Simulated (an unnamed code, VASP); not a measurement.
Two plane-wave programs on AlAs

```
Al As
1.0
     0.00000    2.79108    2.79108
     2.79108    0.00000    2.79108
     2.79108    2.79108    0.00000
Al As
1 1
Direct
  0.00000 0.00000 0.00000
  0.75000 0.75000 0.75000
```

Change from the starting cell: mode 4 frozen in at +0.000 Å, equal normal strain along x, y and z -0.0083.

Alike in both runs: task single point; functional LDA; k mesh 8 × 8 × 8; occupations gaussian, width 0.05 eV; no spin polarisation.

|  | VASP | unnamed code |
| --- | --- | --- |
| version | VASP 6.6.1 | unnamed code |
| potentials or method | VASP PAW LDA potentials, release 64 (Al, As), cutoff 500 eV | scalar-relativistic, plane waves, PAW |
| valence electrons in the cell | 8 | 18 |

|  | VASP | unnamed code | unnamed code less VASP |
| --- | --- | --- | --- |
| gap on the k mesh at the Fermi level (eV) | 1.27 | 1.28 | +0.015 |
| least direct gap on the mesh (eV) | 2.22 | 2.18 | -0.035 |
| pressure (GPa) | 2.4 | 2.0 | -0.40 |

LDA's correlation is that of Perdew and Zunger in VASP and of Perdew and Wang (1992) in the unnamed code. VASP's potentials hold 8 valence electrons a cell and the unnamed code's 18, so a difference there can come from the potentials and not from the codes.

Run times:

|  | VASP | unnamed code |
| --- | --- | --- |
| wall time | not given | 3.9 s |
| run on | 1 core | 1 thread |
| processor | Intel Xeon Platinum 8259CL (Skylake/Cascade Lake) | Arm Neoverse N1 |
| launch command | `mpirun -np 1 vasp_std > vasp.out` | `dft run input.yaml --threads 1 --pin off --max-ram 2048MiB --backend cpu --events-out ev --progress --plain --runs-dir out` |

Each run was timed once on a shared host, so it is rough. A run may also have computed things that aren't shown. The unnamed code was a development build. These times show the scale of the cost.
